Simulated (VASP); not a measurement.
Input of a VASP 6.6.1 run:

Contents of INCAR:

```
SYSTEM = Ca2TiO3
ALGO = Normal
EDIFF = 1E-6
ENCUT = 600
GGA = PE
GGA_COMPAT = .False.
ISIF = 2
ISMEAR = -1
LASPH = .True.
LCHARG = .False.
LREAL = .False.
LWAVE = .False.
NBANDS = 34
NELM = 120
PREC = Accurate
SIGMA = 0.1
```

Contents of KPOINTS:

```
k-points
0
Gamma
  6 6 2
  0 0 0
```

The input POSCAR:

```
Ca2TiO3
1.0
    2.4866860000      2.3448590000      0.0000000000
    2.4866860000     -2.3448590000      0.0000000000
    1.5796700000      0.0000000000    -11.0440680000
Ti O Ca
1 3 2
Direct
    0.7731903655      0.7731903655      0.4958374082
    0.1941323750      0.1941323750      0.4958314851
    0.7972824505      0.7972824505      0.3154869258
    0.6827915200      0.6827915200      0.6761892673
    0.3092237544      0.3092237544      0.2883505498
    0.1773795345      0.1773795345      0.7033043638
```

Potentials or basis: VASP PAW PBE potentials, release 64 (Ti_sv, O, Ca_sv).

The run is started by

```console
$ cat potpaw_PBE.64/Ti_sv/POTCAR potpaw_PBE.64/O/POTCAR potpaw_PBE.64/Ca_sv/POTCAR > POTCAR
$ mpirun -np 1 vasp_std > vasp.out
```

Q: Estimate the band gap on the k mesh.

A: Zero (bands 25 and 26 overlap by 1.40 eV).

Q: Predict the pressure.

A: -4.5 GPa.

Q: Estimate the largest force.

A: 0.052 eV/Å.

Stress tensor (GPa, compression positive):
```
-6.85  0.00  0.00
 0.00 -5.41  0.00
 0.00  0.00 -1.35
```

Caveat: the stress differs along the axes, from -7 to -1 GPa; semilocal functionals often make such compounds metallic where correlation or magnetic order opens a gap, which also shifts bond lengths.

Cost: the PBE single point behind this (6 atoms in its input) took 3.5 min on one MPI rank of Intel Xeon 8481C. The host was shared with other jobs, which can slow a run.
